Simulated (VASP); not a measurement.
Write the native input for VASP 6.6.1 that does the following.

```yaml
Task: relaxation of cell and atoms
Functional: PBEsol
Potentials_or_basis: VASP PAW PBE potentials, release 64 (Mn_pv, Si)
Cutoff: 500 eV
k_mesh: 8 × 8 × 8
Occupations: fermi-dirac, width 0.05 eV
Spin: collinear spin, ferromagnetic start
Starting_moments: "[1.0, 1.0, 1.0, 1.0, 0.0, 0.0, 0.0, 0.0] μB"
Dipole_correction: no
Further_INCAR_settings: ALGO = Normal; EDIFF = 1e-07; IBRION = 2; EDIFFG = -0.003; NSW = 80; ISIF = 3
```

The structure of MnSi lies in POSCAR:

```
MnSi
1.0
    4.5580000000      0.0000000000      0.0000000000
    0.0000000000      4.5580000000      0.0000000000
    0.0000000000      0.0000000000      4.5580000000
Mn Si
4 4
Direct
    0.1370000000      0.1370000000      0.1370000000
    0.6370000000      0.3630000000      0.8630000000
    0.8630000000      0.6370000000      0.3630000000
    0.3630000000      0.8630000000      0.6370000000
    0.8450000000      0.8450000000      0.8450000000
    1.3450000000     -0.3450000000      0.1550000000
    0.1550000000      1.3450000000     -0.3450000000
   -0.3450000000      0.1550000000      1.3450000000
```

One way to write it, as run:

INCAR

```
PREC = Accurate ; ENCUT = 500
EDIFF = 1E-7 ; ISMEAR = -1
SIGMA = 0.05 ; LREAL = F
LASPH = T ; NELM = 200
ALGO = Normal ; ISIF = 3
LWAVE = F ; LCHARG = F
ISPIN = 2 ; MAGMOM = 1 1 1 1 0 0 0 0
LORBIT = 11 ; LMAXMIX = 4
GGA = PS ; IBRION = 2
NSW = 80 ; EDIFFG = -0.003
GGA_COMPAT = F ; NELMIN = 4
KPAR = 4
```

KPOINTS

```
regular mesh
0
Gamma
  8 8 8
```

Potentials or basis: VASP PAW PBE potentials, release 64 (Mn_pv, Si).

Launch:

```console
$ cat potpaw_PBE.64/Mn_pv/POTCAR potpaw_PBE.64/Si/POTCAR > POTCAR
$ mpirun -np 4 vasp_std > vasp.out
```

It gave:

* Relaxed volume: 11.18 Å³/atom
* Relaxed cell: a = 4.472 Å, b = 4.472 Å, c = 4.472 Å, α = 90.00°, β = 90.00°, γ = 90.00°
* Space group after relaxing (to 0.1 Å): P2_13 (No. 198)
* Energy gained by relaxing: 25.0 meV/atom
* Ionic steps: 9
* Pressure after relaxing: 0.0 GPa
* Net moment: 3.64 μB per cell
* Site moments: Mn +0.95; Si -0.04 μB
* Valence electrons inside the program's atomic spheres: Mn 12.09; Si 1.67

Caveat: the PAW data sets were made with another functional, which shifts forces and pressure a little.

Run time: 14 min on 4 MPI ranks on Oxide Virtual Turin-like Processor, on a shared host, peak memory 0.39 GiB a rank.
